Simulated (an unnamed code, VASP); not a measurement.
**Sb in VASP and in the unnamed code**

Contents of INCAR:

```
PREC = Accurate
ENCUT = 520
EDIFF = 1E-7
ISMEAR = 0
SIGMA = 0.1
LREAL = F
LASPH = T
NELM = 60
ALGO = Normal
ISIF = 2
LWAVE = F
LCHARG = F
GGA = PS
NBANDS = 30
```

KPOINTS

```
Automatic mesh
0
Gamma
  4 4 4
```

POSCAR

```
Sb
1.0
    6.2356387728      0.0000000000      0.0000000000
    0.0000000000      6.2356387728      0.0000000000
    0.0000000000      0.0000000000      6.2356387728
Sb
8
Direct
    0.5000000000      0.5000000000      0.5000000000
    0.0000000000      0.0000000000      0.0000000000
    0.2500000000      0.0000000000      0.5000000000
    0.5000000000      0.2500000000      0.0000000000
    0.5000000000      0.7500000000      0.0000000000
    0.7500000000      0.0000000000      0.5000000000
    0.0000000000      0.5000000000      0.7500000000
    0.0000000000      0.5000000000      0.2500000000
```

Input for the unnamed code:

```yaml
crystal:
  lattice:
    - [6.2356387728, 0.0, 0.0]
    - [0.0, 6.2356387728, 0.0]
    - [0.0, 0.0, 6.2356387728]
  atoms:
    - { symbol: Sb, position: [0.5, 0.5, 0.5] }
    - { symbol: Sb, position: [0.0, 0.0, 0.0] }
    - { symbol: Sb, position: [0.25, 0.0, 0.5] }
    - { symbol: Sb, position: [0.5, 0.25, 0.0] }
    - { symbol: Sb, position: [0.5, 0.75, 0.0] }
    - { symbol: Sb, position: [0.75, 0.0, 0.5] }
    - { symbol: Sb, position: [0.0, 0.5, 0.75] }
    - { symbol: Sb, position: [0.0, 0.5, 0.25] }
basis:
  ecutwfc: 420
kpoints:
  mp_grid: { grid: [4, 4, 4] }
hamiltonian:
  xc: pbesol
scf:
  occupations: { method: gaussian, width: 0.1 }
  lower_state_search: "off"
output:
  forces: true
  stress: true
  eigenvalues: true
```

Alike in both runs: task single point; functional PBEsol; k mesh 4 × 4 × 4; occupations gaussian, width 0.1 eV; no spin polarisation.

```csv
,VASP,unnamed code
version,VASP 6.6.1,unnamed code
potentials or method,"VASP PAW PBE potentials, release 64 (Sb)","scalar-relativistic, plane waves, PAW"
plane-wave cutoff (eV),520,420
valence electrons in the cell,40,120
```

```tsv
	VASP	unnamed code	unnamed code less VASP
gap on the k mesh at the Fermi level (eV)	none	none	-
pressure (GPa)	-6.2	-6.1	+0.04
```

VASP's potentials were made for PBE, not for PBEsol. A gap of «none» marks a metal or a gap that the smearing closes. VASP's potentials hold 40 valence electrons a cell and the unnamed code's 120, so a difference there can come from the potentials and not from the codes.

Neither program's run includes spin-orbit coupling.
